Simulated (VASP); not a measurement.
Wanted: the native input for a VASP 6.6.1 run.

| Item | Value |
| --- | --- |
| Task | single point |
| Functional | LDA |
| Potentials or basis | VASP PAW LDA potentials, release 64 (C) |
| Cutoff | 520 eV |
| k mesh | 12 × 12 × 12 |
| Occupations | gaussian, width 0.05 eV |
| Spin | no spin polarisation |
| Dipole correction | no |
| Further INCAR settings | ALGO = Normal; EDIFF = 1e-06; NBANDS = 11 |

The structure of C lies in POSCAR:

```
C
1.0
    1.2280263465      0.7090013417      3.3470108394
   -1.2280263465      0.7090013417      3.3470108394
    0.0000000000     -1.4180026834      3.3470108394
C
2
Direct
    0.2619961642      0.1756250391      0.1440110132
    0.8360000000      0.8360000000      0.8360000000
```

This cell differs from its parent crystal: atom 1 (C) moved by (+0.150, +0.300) A along [1 1 0] and z.

These files were run (other wordings do the same):

INCAR

```
SYSTEM = C
  ALGO = Normal
  EDIFF = 1E-6
  ENCUT = 520
  GGA = CA
  ISIF = 2
  ISMEAR = 0
  LASPH = .True.
  LCHARG = .True.
  LELF = .True.
  LREAL = .False.
  LVHAR = .True.
  LWAVE = .False.
  NBANDS = 11
  NELM = 100
  PREC = Accurate
  SIGMA = 0.05
```

KPOINTS

```
k-points
0
Gamma
  12 12 12
  0 0 0
```

Potentials or basis: VASP PAW LDA potentials, release 64 (C).

The run is started by

```bash
$ cat potpaw_LDA.64/C/POTCAR > POTCAR
$ mpirun -np 1 vasp_std > vasp.out
```

Results of the run:

- Pressure: 3.3 GPa
- Largest force: 8.793 eV/Å
- Band gap on the k mesh: zero (bands 4 and 5 overlap by 0.59 eV)

Caveat: the cell differs from its parent crystal (atom 1 (C) moved by (+0.150, +0.300) A along [1 1 0] and z); the stress differs along the axes, from -9 to 19 GPa; forces of over 1 eV/Å act on the atoms, so gaps and moduli don't describe the material at rest.

It took 88 s on 1 thread of Intel(R) Xeon(R) 6975P-C (Granite Rapids), with other jobs on the host, peak memory 0.23 GiB.
